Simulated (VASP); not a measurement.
# Be2Se (P-3m1) in VASP: a series of runs

The runs below take Be2Se through single point, relaxation of cell and atoms, with PBE.

Everything below comes from runs of VASP 6.6.1. Logs are shortened: lines on timing, memory, paths and dates and some standing lists are left out, and cuts for length are marked.

## 1. The cell of the first run

It takes space group P-3m1 (No. 164, trigonal). Conventional cell: a = 4.030 Å, b = 4.030 Å, c = 2.812 Å, α = 90.00°, β = 90.00°, γ = 120.00°. Within 3.1 Å of Be (site symmetry 3m) lie 5 Be at 2.33 to 2.81 Å and 6 Se at 2.70 to 2.74 Å. Se (site symmetry -3m) has 12 Be at 2.70 to 2.74 Å and 2 Se at 2.81 Å within 3.6 Å.

The cell was generated, and may not be a known phase.

## 2. Single point, PBE

INCAR

```
SYSTEM = Be2Se
PREC = Accurate
ENCUT = 520
EDIFF = 1E-6
ISMEAR = 0
SIGMA = 0.1
LREAL = .FALSE.
LASPH = .TRUE.
NELM = 100
ALGO = Normal
ISIF = 2
LWAVE = .FALSE.
LCHARG = .FALSE.
GGA = PE
NBANDS = 12
```

KPOINTS

```
regular mesh
0
G
  6 6 6
  0 0 0
```

POSCAR

```
Be2Se
1.0
    4.0300949900      0.0000000000      0.0000000000
   -2.0150475000      3.4901646400      0.0000000000
    0.0000000000      0.0000000000      2.8115579900
Be Se
2 1
Direct
    0.3333333300      0.6666666700      0.5148209900
    0.6666666700      0.3333333300      0.4851790100
    0.0000000000      0.0000000000      0.0000000000
```

Potentials or basis: VASP PAW PBE potentials, release 64 (Be, Se).

Started as:

```bash
$ cat potpaw_PBE.64/Be/POTCAR potpaw_PBE.64/Se/POTCAR > POTCAR
$ mpirun -np 1 vasp_std > vasp.out
```

OUTCAR:

```text
SYSTEM = Be2Se
   PREC = Accurate
   ENCUT = 520
   EDIFF = 1E-6
   ISMEAR = 0
   LREAL = .FALSE.
   LASPH = .TRUE.
   NELM = 100
   ISIF = 2
   GGA = PE

 ion  position               nearest neighbor table
   1  0.333  0.667  0.515-   2 2.33   2 2.33   2 2.33
   2  0.667  0.333  0.485-   1 2.33   1 2.33   1 2.33
   3  0.000  0.000  0.000-

  LATTYP: Found a hexagonal cell.
 ALAT       =     4.0300949900
 C/A-ratio  =     0.6976406256

  Lattice vectors:

 A1 = (   4.0300949900,   0.0000000000,   0.0000000000)
 A2 = (  -2.0150475000,   3.4901646400,   0.0000000000)
 A3 = (   0.0000000000,   0.0000000000,   2.8115579900)

Analysis of symmetry for initial positions (statically):
=====================================================================
 Subroutine PRICEL returns:
 Original cell was already a primitive cell.

 Routine SETGRP: Setting up the symmetry group for a
 hexagonal supercell.

 Subroutine GETGRP returns: Found 12 space group operations
 (whereof 12 operations were pure point group operations)
 out of a pool of 24 trial point group operations.

The static configuration has the point symmetry D_3d.

Analysis of symmetry for dynamics (positions and initial velocities):
=====================================================================
 Subroutine PRICEL returns:
 Original cell was already a primitive cell.

 Routine SETGRP: Setting up the symmetry group for a
 hexagonal supercell.

 Subroutine GETGRP returns: Found 12 space group operations
 (whereof 12 operations were pure point group operations)
 out of a pool of 24 trial point group operations.

The dynamic configuration has the point symmetry D_3d.

 Subroutine INISYM returns: Found 12 space group operations
 (whereof 12 operations are pure point group operations),
 and found     1 'primitive' translations

----------------------------------------------------------------------------------------

                                     Primitive cell

  volume of cell :      39.5465

  direct lattice vectors                    reciprocal lattice vectors
     4.030094990  0.000000000  0.000000000     0.248133109  0.143259718  0.000000000
    -2.015047500  3.490164640  0.000000000     0.000000000  0.286519435  0.000000000
     0.000000000  0.000000000  2.811557990     0.000000000  0.000000000  0.355674684

  length of vectors
[... 92 lines left out ...]
   POTIM  = 0.5000    time-step for ionic-motion
   TEBEG  =    0.0;   TEEND  =   0.0 temperature during run
   PSTRESS=    0.0 pullay stress
   NELECT =      10.0000    total number of electrons
   NUPDOWN=      -1.0000    fix difference up-down
   EMIN   =  10.00;   EMAX   =-10.00  energy-range for DOS
   EFERMI =   0.00;   METHOD = LEGACY
   ISMEAR =     0;   SIGMA  =   0.10  broadening in eV -4-tet -1-fermi 0-gaus
   EFERMI_NEDOS =   21; number of points for ismear=-14 and -15
   IALGO  =     38    algorithm
   IMIX   =      4    mixing-type and parameters
     AMIX     =   0.40;   BMIX     =  1.00
     AMIX_MAG =   1.60;   BMIX_MAG =  1.00
  volume/ion in A,a.u.               =      13.18        88.96
  Fermi-wavevector in a.u.,A,eV,Ry     =   1.035235  1.956310 14.581507  1.071711
  Thomas-Fermi vector in A             =   2.169568
   LORBIT       =      0    0 simple, 1 ext, 2 COOP (PROOUT), +10 PAW based schemes
   GGA     = PE    functional components
   LHFCALC =     F    Hartree Fock is set to
   AEXX    =    0.0000 exact exchange contribution
   IVDW    =     0    specifies the selected vdW correction
   LEPSILON=     F    determine dielectric tensor
   LRPA    =     F    only Hartree local field effects (RPA)
 non-spin polarized calculation
 Gauss-broadening in eV      SIGMA  =   0.10
  energy-cutoff  :      520.00
  volume of cell :       39.55
 maximum number of plane-waves:      1090
 NGX is ok and might be reduce to    30

 number of electron      10.0000000 magnetization

 Free energy of the ion-electron system (eV)
  ---------------------------------------------------
  ext. energy  EPLUGINS =         0.00000000
  ---------------------------------------------------
  free energy    TOTEN  =        -8.44536727 eV

  energy without entropy =       -8.44005875  energy(sigma->0) =       -8.44271301

 E-fermi :   6.2647     XC(G=0): -10.3295

 val. band max:        6.2217113843   @ k =   0.1667   0.1667   0.0000
 cond. band min:       6.3203891275   @ k =   0.0000   0.3333   0.3333
 fundamental gap:      0.0986777432
 Fermi energy:         6.2646548878

 k-point     1 :       0.0000    0.0000    0.0000
  band No.  band energies     occupation
      1      -9.7758      2.00000
      2       1.9341      2.00000
      3       1.9341      2.00000
      4       3.0839      2.00000
      5       5.4461      2.00000
      6       5.4461      2.00000
      7       6.9361      0.00000
      8       9.7872      0.00000
      9      13.0760      0.00000
     10      14.8676      0.00000
     11      17.5591      0.00000
     12      17.5620      0.00000
[... 331 lines left out ...]
 k-point    24 :       0.1667    0.1667    0.3333
  band No.  band energies     occupation
      1      -7.8064      2.00000
      2       0.0650      2.00000
      3       0.7041      2.00000
      4       2.1302      2.00000
      5       6.5902      0.00000
      6       7.0704      0.00000
      7       7.2451      0.00000
      8       8.6382      0.00000
      9      10.5384      0.00000
     10      13.5568      0.00000
     11      13.8624      0.00000
     12      15.9924      0.00000

 [... further k-points ...]

------------------------ aborting loop because EDIFF is reached ----------------------------------------

  FORCE on cell =-STRESS in cart. coord.  units (eV):
  Direction    XX          YY          ZZ          XY          YZ          ZX
  --------------------------------------------------------------------------------------
  -------------------------------------------------------------------------------------
  Total       -1.4389672     -1.4389672      2.8654101      0.0000000      0.0000000      0.0000000
  in kB      -58.2979454    -58.2979453    116.0884827      0.0000001      0.0000000      0.0000000
  external PRESSURE =      -0.1691360 kB  Pullay stress =       0.0000000 kB

 VOLUME and BASIS-vectors are now :
 -----------------------------------------------------------------------------
  energy-cutoff  :      520.00
  volume of cell :       39.55
      direct lattice vectors                 reciprocal lattice vectors
     4.030094990  0.000000000  0.000000000     0.248133109  0.143259718  0.000000000
    -2.015047500  3.490164640  0.000000000     0.000000000  0.286519435  0.000000000
     0.000000000  0.000000000  2.811557990     0.000000000  0.000000000  0.355674684

 POSITION                                       TOTAL-FORCE (eV/Angst)
 -----------------------------------------------------------------------------------
     -0.00000      2.32678      1.44745         0.000000     -0.000000      0.031119
      2.01505      1.16339      1.36411        -0.000000      0.000000     -0.031119
      0.00000      0.00000      0.00000         0.000000      0.000000      0.000000
 -----------------------------------------------------------------------------------
    total drift:                                0.000000     -0.000000      0.000000

  FREE ENERGIE OF THE ION-ELECTRON SYSTEM (eV)
  ---------------------------------------------------
  free  energy   TOTEN  =        -8.4453672668 eV

  energy  without entropy=       -8.4400587480  energy(sigma->0) =       -8.44271301
```

stdout:

```text
POSCAR found type information on POSCAR BeSe
 POSCAR found :  2 types and       3 ions
 scaLAPACK will be used
 LDA part: xc-table for (Slater+PW92), standard interpolation
 POSCAR, INCAR and KPOINTS ok, starting setup
 FFT: planning ... GRIDC
 FFT: planning ... GRID_SOFT
 FFT: planning ... GRID
 WAVECAR not read
 entering main loop
```

Run time: 7.8 s. Hardware: 1 thread of AMD EPYC 9R45 (Zen 5), shared host; peak memory 0.13 GiB.

What came out:

```
Free energy            : -8.4454 eV
Pressure               : 0.0 GPa
Largest force          : 0.031 eV/Å
Band gap on the k mesh : zero (bands 5 and 6 overlap by 4.18 eV)
```

Forces in eV/Å, atoms in the order of the input:
```
Be   0.000  0.000  0.031
Be   0.000  0.000 -0.031
Se   0.000  0.000  0.000
```

Levels at points of the mesh, in eV from the Fermi level:
```csv
k point,band 3,band 4,band 5,band 6,band 7,band 8
"(0.00, 0.00, 0.00)",-4.33,-3.18,-0.82,-0.82,0.67,3.52
"(0.50, 0.00, 0.00)",-5.87,-2.64,1.60,4.57,4.71,5.06
"(0.00, 0.00, 0.50)",-1.78,-1.78,-0.35,1.85,1.85,1.92
"(0.50, 0.00, 0.50)",-5.69,-2.89,-2.49,-0.37,0.34,1.86
```

Caveat: the k points lie up to 0.37 Å⁻¹ apart, too coarse for converged energies and pressures of a metal.

## 3. Relaxation of cell and atoms, PBE

INCAR

```
SYSTEM = Be2Se
PREC = Accurate
ENCUT = 600
EDIFF = 1E-6
ISMEAR = 0
SIGMA = 0.1
LREAL = .False.
LASPH = .True.
NELM = 60
ALGO = Normal
ISIF = 3
LWAVE = .False.
LCHARG = .False.
GGA = PE
IBRION = 2
NSW = 100
EDIFFG = -0.01
```

KPOINTS

```
Automatic mesh
0
Gamma
  12 12 16
  0 0 0
```

POSCAR is that of step 2.

Potentials or basis: VASP PAW PBE potentials, release 64 (Be, Se).

Started as:

```bash
$ cat potpaw_PBE.64/Be/POTCAR potpaw_PBE.64/Se/POTCAR > POTCAR
$ mpirun -np 1 vasp_std > vasp.out
```

It took 12 min on 1 thread of AMD EPYC 9R45 (Zen 5), shared host; peak memory 0.26 GiB.

It converged, with:

```
Free energy                           : -10.1338 eV
Relaxed volume                        : 13.97 Å³/atom
Relaxed cell                          : a = 3.353 Å, b = 3.353 Å, c = 4.303 Å, α = 90.00°, β = 90.00°, γ = 120.00°
Space group after relaxing (to 0.1 Å) : P-3m1 (No. 164)
Energy gained by relaxing             : 578.6 meV/atom
Ionic steps                           : 39
Pressure after relaxing               : 0.0 GPa
Largest force after relaxing          : 0.008 eV/Å
Band gap on the k mesh                : zero (bands 5 and 6 overlap by 2.52 eV)
```

Forces in eV/Å, atoms in the order of the input:
```
Be   0.000  0.000 -0.008
Be   0.000  0.000  0.008
Se   0.000  0.000  0.000
```

Stress tensor (GPa, compression positive):
```
-0.05  0.00  0.00
 0.00 -0.05  0.00
 0.00  0.00  0.03
```

Step by step:
| step | energy change (eV) | largest force (eV/Å) | pressure (GPa) | volume (Å³) |
| --- | --- | --- | --- | --- |
| 1 | 0.0000 | 0.0245 | 0.24 | 39.55 |
| 2 | -0.1769 | 0.0077 | 0.06 | 39.62 |
| 3 | -0.7519 | 0.0414 | 0.64 | 39.31 |
| 4 | 0.2556 | 0.6853 | 12.93 | 36.67 |
| 5 | -0.8095 | 0.0958 | 1.73 | 39.00 |
| 6 | -0.8100 | 0.1083 | 1.93 | 38.94 |
| 7 | -0.8167 | 0.1333 | -0.98 | 40.62 |
| 8 | -0.8178 | 0.1264 | -0.19 | 40.14 |
| 9 | -0.8210 | 0.1457 | -0.27 | 40.18 |
| 10 | -0.8325 | 0.1970 | -0.52 | 40.29 |
| 11 | -0.8607 | 0.2616 | -0.97 | 40.52 |
| 12 | -0.9084 | 0.2170 | -1.55 | 40.97 |
| 13 | -0.8075 | 0.3052 | -0.86 | 41.86 |
| 14 | -0.9126 | 0.1628 | -1.62 | 41.12 |
| 15 | -0.9128 | 0.1619 | -1.61 | 41.12 |
| 16 | -0.9135 | 0.1590 | -1.61 | 41.12 |
| 17 | -0.9148 | 0.1535 | -1.60 | 41.13 |
| 18 | -0.9173 | 0.1413 | -1.58 | 41.15 |
| 19 | -0.9215 | 0.1140 | -1.54 | 41.19 |
| 20 | -0.9263 | 0.0479 | -1.40 | 41.26 |
| 21 | -0.9314 | 0.0461 | -1.36 | 41.24 |
| 22 | -0.9468 | 0.0402 | -1.24 | 41.20 |
| 23 | -0.9772 | 0.0272 | -0.98 | 41.11 |
| 24 | -1.0378 | 0.0093 | -0.42 | 40.93 |
| 25 | -1.1633 | 0.1398 | 0.73 | 40.53 |
| 26 | -1.3476 | 0.8126 | 4.13 | 39.61 |
| 27 | -1.4559 | 0.8865 | 3.80 | 39.97 |
| 28 | -1.5958 | 1.1253 | 4.33 | 40.82 |
| 29 | -1.6643 | 0.7974 | 1.84 | 41.73 |
| 30 | -1.7144 | 0.2633 | -1.95 | 43.37 |
| 31 | -1.7147 | 0.2251 | -2.21 | 43.50 |
| 32 | -1.7274 | 0.1484 | -1.42 | 42.93 |
| 33 | -1.7344 | 0.0391 | -0.25 | 42.17 |
| 34 | -1.7345 | 0.0316 | -0.17 | 42.12 |
| 35 | -1.7350 | 0.0306 | -0.06 | 42.03 |
| 36 | -1.7356 | 0.0289 | 0.09 | 41.90 |
| 37 | -1.7350 | 0.0240 | 0.42 | 41.63 |
| 38 | -1.7356 | 0.0280 | 0.18 | 41.83 |
| 39 | -1.7357 | 0.0079 | -0.02 | 41.91 |

Final structure:
```
CELL_PARAMETERS angstrom
3.35349 0.00000 0.00000
-1.67675 2.90421 0.00000
0.00000 0.00000 4.30321
ATOMIC_POSITIONS crystal
Be 0.33333 0.66667 0.68758
Be 0.66667 0.33333 0.31242
Se 0.00000 0.00000 0.00000
```

Levels at points of the mesh, in eV from the Fermi level:
```
           k point  band 2  band 3  band 4  band 5  band 6  band 7  band 8  band 9
(0.00, 0.00, 0.00)   -5.35   -4.08   -1.01   -1.01    3.50    3.50    4.07    8.46
(0.50, 0.00, 0.00)   -7.82   -3.65   -3.14   -0.60   -0.15    1.18    3.93    6.10
(0.00, 0.00, 0.50)   -8.07   -0.84   -0.84    0.76    3.75    4.79    5.71    5.71
(0.50, 0.00, 0.50)   -7.42   -5.60   -2.87   -2.68    1.93    2.29    3.37    7.93
```

Caveat: a cell axis changed by over 15 % at a fixed basis, so the end point is rough.

The gap in the log of VASP goes by the Fermi energy; the results here count the filled bands.